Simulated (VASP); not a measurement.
Here is a VASP 6.6.1 calculation.

INCAR

```
  PREC = Accurate
  ENCUT = 520
  EDIFF = 1E-6
  ISMEAR = -1
  SIGMA = 0.08
  LREAL = F
  LASPH = T
  NELM = 100
  ALGO = Normal
  ISIF = 2
  LWAVE = F
  LCHARG = T
  GGA = PE
  LELF = T
  LVHAR = T
  NBANDS = 12
```

Contents of KPOINTS:

```
Automatic mesh
0
Gamma
  11 11 11
```

File POSCAR:

```
P
1.0
    0.0000000000      2.6846906493      2.6846906493
    2.6846906493      0.0000000000      2.6846906493
    2.6846906493      2.6846906493      0.0000000000
P
2
Direct
    0.0000000000      0.0000000000      0.0000000000
    0.2500000000      0.2500000000      0.2500000000
```

Potentials or basis: VASP PAW PBE potentials, release 64 (P).

Command:

```bash
$ cat potpaw_PBE.64/P/POTCAR > POTCAR
$ mpirun -np 1 vasp_std > vasp.out
```

**Question.** What does it give for the band gap on the k mesh?

**Answer.** Zero (bands 5 and 6 overlap by 1.92 eV).

**Question.** Predict the pressure.

**Answer.** 2.8 GPa.

The PBE single point behind this (2 atoms in its input) took 16 s of wall time on one MPI rank of AMD EPYC 7R13 (Zen 3). The host was shared with other jobs.
